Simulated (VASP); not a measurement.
Wanted: the native input for a VASP 6.6.1 run.

```yaml
Task: single point
Functional: PBE
Dispersion: D3(BJ)
Potentials_or_basis: VASP PAW PBE potentials, release 64 (Cu, I)
Cutoff: 520 eV
k_mesh: 8 × 8 × 6
Occupations: gaussian, width 0.02 eV
Spin: no spin polarisation
Dipole_correction: no
Further_INCAR_settings: ALGO = Normal; EDIFF = 1e-07; NBANDS = 26
```

The structure of CuI lies in POSCAR:

```
CuI
1.0
    4.0184825782      0.0000000000      0.0000000000
    0.0000000000      4.0184825782      0.0000000000
    0.0000000000      0.0000000000      6.2311970749
Cu I
2 2
Direct
    0.5000000000      0.5000000000      0.0000000000
    0.0000000000      0.0000000000      0.0000000000
    0.5000000000      0.0000000000      0.2761270394
    0.0000000000      0.5000000000      0.7238729606
```

One way to write it, as run:

INCAR

```
SYSTEM = CuI
PREC = Accurate ; ENCUT = 520
EDIFF = 1E-7 ; ISMEAR = 0
SIGMA = 0.02 ; LREAL = .FALSE.
LASPH = .TRUE. ; NELM = 60
ALGO = Normal ; ISIF = 2
LWAVE = .FALSE. ; LCHARG = .TRUE.
GGA = PE ; IVDW = 12
LELF = .TRUE. ; LVHAR = .TRUE.
NBANDS = 26
```

KPOINTS

```
Automatic mesh
0
G
  8 8 6
  0 0 0
```

Potentials or basis: VASP PAW PBE potentials, release 64 (Cu, I).

Run with:

```sh
$ cat potpaw_PBE.64/Cu/POTCAR potpaw_PBE.64/I/POTCAR > POTCAR
$ mpirun -np 1 vasp_std > vasp.out
```

It gave:

* Pressure: 0.1 GPa
* Largest force: 0.008 eV/Å
* Band gap on the k mesh: 1.54 eV
* Dispersion energy per atom: -0.382 eV

Caveat: spin-orbit coupling is left out, which moves the levels of the heavy elements.

Run time: 77 s on 1 thread of Intel(R) Xeon(R) 6975P-C (Granite Rapids), on a shared host, peak memory 0.29 GiB.
